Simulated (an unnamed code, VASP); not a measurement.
**Two plane-wave programs on TlSbO2**

File INCAR:

```
SYSTEM = TlSbO2
PREC = Accurate
ENCUT = 520
EDIFF = 1E-6
ISMEAR = -1
SIGMA = 0.02
LREAL = .False.
LASPH = .True.
NELM = 80
ALGO = Normal
ISIF = 2
LWAVE = .False.
LCHARG = .False.
GGA = PE
NBANDS = 23
```

File KPOINTS:

```
regular mesh
0
Gamma
  8 8 8
  0 0 0
```

File POSCAR:

```
TlSbO2
1.0
    1.7581217897      1.0150520886      6.4759405796
   -1.7581217897      1.0150520886      6.4759405796
    0.0000000000     -2.0301041771      6.4759405796
Tl Sb O
1 1 2
Direct
    1.0000000000      0.0000000000      0.0000000000
    0.5000000000      0.5000000000      0.5000000000
    0.2271237174      0.2271237174      0.2271237174
    0.7728762826      0.7728762826      0.7728762826
```

Input for the unnamed code:

```yaml
crystal:
  lattice:
    - [1.7581217897, 1.0150520886, 6.4759405796]
    - [-1.7581217897, 1.0150520886, 6.4759405796]
    - [0.0, -2.0301041771, 6.4759405796]
  atoms:
    - { symbol: Tl, position: [1.0, 0.0, 0.0] }
    - { symbol: Sb, position: [0.5, 0.5, 0.5] }
    - { symbol: O, position: [0.2271237174, 0.2271237174, 0.2271237174] }
    - { symbol: O, position: [0.7728762826, 0.7728762826, 0.7728762826] }
kpoints:
  mp_grid: { grid: [8, 8, 8] }
  band_path:
    path:
      - [0.0, 0.0, 0.0]
      - [0.5, 0.5, 0.5]
      - [0.8169546235, 0.1830453765, 0.5]
      - [0.5, -0.1830453765, 0.1830453765]
      - [0.5, 0.0, 0.0]
      - [0.3415226882, -0.3415226882, 0.0]
      - [0.6584773118, 0.0, 0.3415226882]
      - [0.5, 0.0, 0.5]
      - [0.5792386559, 0.0, 0.4207613441]
    npoints: 1
hamiltonian:
  xc: pbe
scf:
  occupations: { method: fermi_dirac, width: 0.02 }
  n_extra_bands: 5
output:
  forces: true
  stress: true
  eigenvalues: true
```

Alike in both runs: task single point; functional PBE; k mesh 8 × 8 × 8; occupations fermi-dirac, width 0.02 eV; no spin polarisation.

```csv
,VASP,unnamed code
version,VASP 6.6.1,unnamed code
potentials or method,"VASP PAW PBE potentials, release 64 (Tl_d, Sb, O)","plane waves, PAW"
plane-wave cutoff (eV),520,420
valence electrons in the cell,30,40
```

|  | VASP | unnamed code | unnamed code less VASP |
| --- | --- | --- | --- |
| pressure (GPa) | 2.3 | 2.8 | +0.57 |
| traceless stress, the component that is largest in VASP (GPa) | 0.13 | 0.02 | -0.112 |
| rms of the force components (eV/Å) | 0.035 | 0.056 | +0.0203 |

Atom by atom the forces differ by 0.020 eV/Å (rms over components). The functional is the same, so the differences come from potentials, cutoffs and numerics. VASP's potentials hold 30 valence electrons a cell and the unnamed code's 40, so a difference there can come from the potentials and not from the codes.

Neither program's run includes spin-orbit coupling.

Time and hardware:

- unnamed code: 3.1 s of wall time on 2 threads of an Arm Neoverse V2, started by `dft run input.yaml --threads 2 --pin off --max-ram 2764MiB --backend cpu --events-out ev --progress --plain --runs-dir out`.

Each run was timed once on a host shared with other jobs, which can slow it. A run may also have computed things that aren't shown. The unnamed code was a development build.
